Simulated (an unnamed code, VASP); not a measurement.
# Two plane-wave programs on WS3

```
W S
1.0
    -2.40641    2.40641    2.81988
     2.40641   -2.40641    2.81988
     2.40641    2.40641   -2.81988
W S
1 3
Direct
  0.50000 0.50000 0.00000
  0.50000 0.00000 0.50000
  0.00000 0.50000 0.50000
  0.00000 0.00000 0.00000
```

Alike in both runs: functional PBE; k mesh 4 × 4 × 4; occupations gaussian, width 0.15 eV; no spin polarisation.

The unnamed code relaxed the structure, and its values are those at the end. VASP's run is a single point on that final structure, the one shown.

|  | VASP | unnamed code |
| --- | --- | --- |
| version | VASP 6.6.1 | unnamed code |
| potentials or method | VASP PAW PBE potentials, release 64 (W_sv, S), cutoff 500 eV | scalar-relativistic, plane waves, PAW |
| valence electrons in the cell | 32 | 32 |

```csv
,VASP,unnamed code,unnamed code less VASP
gap on the k mesh at the Fermi level (eV),none,none,-
pressure (GPa),-0.4,-0.4,0.00
```

A gap of «none» marks a metal or a gap that the smearing closes.

The k mesh is coarse, so the values compare programs but aren't converged. Spin-orbit coupling is off throughout.

Time and hardware:

|  | unnamed code | VASP |
| --- | --- | --- |
| wall time | 19 s | not given |
| run on | 1 thread | 1 core |
| processor | Arm Neoverse V1 | Intel Xeon 8259CL |
| launch command | `dft run input.yaml --threads 1 --pin off --max-ram 2560MiB --backend cpu --events-out ev --progress --plain --runs-dir out` | `mpirun -np 1 vasp_std > vasp.out` |

Each time is that of a single run on a shared host, so it is rough. The unnamed code's time covers its whole relaxation, of 10 steps. The unnamed code was a development build.
